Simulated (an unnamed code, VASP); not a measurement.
Given: the input of a run of VASP 6.6.1 on NbAs.

File INCAR:

```
SYSTEM = NbAs
ALGO = Normal
EDIFF = 1E-6
ENCUT = 520
GGA = PS
ISIF = 2
ISMEAR = -1
LASPH = .True.
LCHARG = .False.
LREAL = .False.
LWAVE = .False.
NBANDS = 26
NELM = 100
PREC = Accurate
SIGMA = 0.05
```

Contents of KPOINTS:

```
k-points
0
Gamma
  11 11 11
  0 0 0
```

The input POSCAR:

```
NbAs
1.0
   -1.7258500000      1.7258500000      5.8400000000
    1.7258500000     -1.7258500000      5.8400000000
    1.7258500000      1.7258500000     -5.8400000000
Nb As
2 2
Direct
    0.5064570000     -0.0011570000      0.5128730000
    0.7511050000      0.7596630000      0.0070210000
    0.8934080000      0.4210190000      0.4965690000
    0.1596040000      0.1701210000      0.0020040000
```

Potentials or basis: VASP PAW PBE potentials, release 64 (Nb_sv, As).

Command:

```sh
$ cat potpaw_PBE.64/Nb_sv/POTCAR potpaw_PBE.64/As/POTCAR > POTCAR
$ mpirun -np 1 vasp_std > vasp.out
```

Question: Set up the same calculation for the unnamed code. Potentials there: all-electron LAPW, scalar-relativistic.

Answer: As run (the cutoff follows the program's own potentials):

The input input.yaml:

```yaml
crystal:
  lattice:
    - [-1.72585, 1.72585, 5.84]
    - [1.72585, -1.72585, 5.84]
    - [1.72585, 1.72585, -5.84]
  atoms:
    - { symbol: Nb, position: [0.506457, -0.001157, 0.512873] }
    - { symbol: Nb, position: [0.751105, 0.759663, 0.007021] }
    - { symbol: As, position: [0.893408, 0.421019, 0.496569] }
    - { symbol: As, position: [0.159604, 0.170121, 0.002004] }
kpoints:
  mp_grid: { grid: [11, 11, 11] }
scf:
  occupations: { method: fermi_dirac, width: 0.05 }
hamiltonian:
  xc: pbesol
  pseudopotentials: { kind: all_electron, lapw: { basis_error: 0.001 } }
output:
  forces: true
  stress: true
  eigenvalues: true
  populations: true
```

Potentials or basis: all-electron LAPW, scalar-relativistic.

Run with:

```console
$ dft run input.yaml --threads 2 --pin off --max-ram 8192MiB --backend cpu --events-out ev --progress --plain --runs-dir out
```

Both were run:

|  | VASP | unnamed code | unnamed code less VASP |
| --- | --- | --- | --- |
| gap on the k mesh at the Fermi level (eV) | none | none | - |
| pressure (GPa) | -1.3 | -1.5 | -0.17 |
| traceless stress, the component that is largest in VASP (GPa) | -2.56 | -2.56 | +0.003 |
| rms of the force components (eV/Å) | 0.682 | 0.678 | -0.0041 |

VASP's potentials were made for PBE, not for PBEsol. Atom by atom the forces differ by 0.004 eV/Å (rms over components). A gap of «none» marks a metal or a gap that the smearing closes. The unnamed code ran all-electron here, and VASP with PAW potentials.

How long it took:

- unnamed code: 6.6 min of wall time on 2 threads of an Intel Xeon 6975P-C (Granite Rapids), started by `dft run input.yaml --threads 2 --pin off --max-ram 8192MiB --backend cpu --events-out ev --progress --plain --runs-dir out`.

Each time is that of a single run on a shared host, so it is rough. A time includes anything else that the run computed. The unnamed code was a development build.
